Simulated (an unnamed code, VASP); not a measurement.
La in VASP and in the unnamed code

The input INCAR:

```
SYSTEM = La
ALGO = Normal
EDIFF = 1E-7
ENCUT = 520
GGA = PE
ISIF = 2
ISMEAR = -1
LASPH = .TRUE.
LCHARG = .FALSE.
LREAL = .FALSE.
LWAVE = .FALSE.
NBANDS = 30
NELM = 80
PREC = Accurate
SIGMA = 0.05
```

Contents of KPOINTS:

```
k-points
0
G
  5 5 2
  0 0 0
```

POSCAR

```
La
1.0
    3.7700000000      0.0000000000      0.0000000000
   -1.8850000000      3.2649157723      0.0000000000
    0.0000000000      0.0000000000     12.1590000000
La
4
Direct
    0.6666666667      0.3333333333      0.2500000000
    0.3333333333      0.6666666667      0.7500000000
    0.0000000000      0.0000000000      0.5000000000
    0.0000000000      0.0000000000      0.0000000000
```

input.yaml

```yaml
crystal:
  lattice:
    - [3.77, 0.0, 0.0]
    - [-1.885, 3.2649157723, 0.0]
    - [0.0, 0.0, 12.159]
  atoms:
    - { symbol: La, position: [0.6666666667, 0.3333333333, 0.25] }
    - { symbol: La, position: [0.3333333333, 0.6666666667, 0.75] }
    - { symbol: La, position: [0.0, 0.0, 0.5] }
    - { symbol: La, position: [0.0, 0.0, 0.0] }
hamiltonian:
  xc: pbe
  pseudopotentials: { kind: paw }
kpoints:
  mp_grid: { grid: [5, 5, 2] }
scf:
  occupations: { method: fermi_dirac, width: 0.05 }
  n_extra_bands: 10
output:
  forces: true
  stress: true
  eigenvalues: true
  dos: { projected: true, de: 0.05, nscf_kmesh: { grid: [8, 8, 3] } }
  write_density: true
  write_potential: true
  elf: true
  volumetric_format: npy
```

Alike in both runs: functional PBE; k mesh 5 × 5 × 2; occupations fermi-dirac, width 0.05 eV; no spin polarisation.

|  | VASP | unnamed code |
| --- | --- | --- |
| version | VASP 6.6.1 | unnamed code |
| potentials or method | VASP PAW PBE potentials, release 64 (La) | unnamed-code PAW |
| plane-wave cutoff (eV) | 520 | 420 |
| valence electrons in the cell | 44 | 44 |
| task | single point | projected density of states |

|  | VASP | unnamed code | unnamed code less VASP |
| --- | --- | --- | --- |
| gap on the k mesh at the Fermi level (eV) | none | none | - |
| pressure (GPa) | 0.1 | 0.1 | -0.07 |
| traceless stress, the component that is largest in VASP (GPa) | -1.03 | -1.06 | -0.029 |

A gap of «none» marks a metal or a gap that the smearing closes.

The k mesh is coarse, so the values compare programs but aren't converged. Spin-orbit coupling is off throughout.

Run times:

- unnamed code: 3.4 s of wall time on 2 threads of an Intel Xeon 6975P-C (Granite Rapids), started by `dft run input.yaml --threads 2 --pin off --max-ram 5632MiB --backend cpu --events-out ev --progress --plain --runs-dir out`.

Each run was timed once on a host shared with other jobs, which can slow it. A time includes anything else that the run computed. The unnamed code was a development build.
